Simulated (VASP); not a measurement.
A run of VASP 6.6.1:

INCAR

```
SYSTEM = P
PREC = Accurate ; ENCUT = 600
EDIFF = 1E-6 ; ISMEAR = -1
SIGMA = 0.08 ; LREAL = .False.
LASPH = .True. ; NELM = 100
ALGO = Normal ; ISIF = 3
LWAVE = .False. ; LCHARG = .False.
GGA = PE ; IBRION = 2
NSW = 60 ; EDIFFG = -0.005
PSTRESS = 1200.0
```

KPOINTS

```
Automatic mesh
0
Gamma
  19 19 10
  0 0 0
```

File POSCAR:

```
P
1.0
    2.3312129651      0.0000000000      0.0000000000
   -1.1656064825      2.0188896494      0.0000000000
    0.0000000000      0.0000000000      3.7765650034
P
2
Direct
    0.3333333333      0.6666666667      0.2500000000
    0.6666666667      0.3333333333      0.7500000000
```

Potentials or basis: VASP PAW PBE potentials, release 64 (P).

Command:

```console
$ cat potpaw_PBE.64/P/POTCAR > POTCAR
$ mpirun -np 1 vasp_std > vasp.out
```

Hardware: 1 thread of Oxide Virtual Turin-like Processor, on a shared host.

Question: Estimate the wall time of this run.

Answer: It took 2.6 min on 1 thread of Oxide Virtual Turin-like Processor (shared host), peak memory 0.13 GiB. Counts: scf iterations 51, k points 240, ion steps 10.
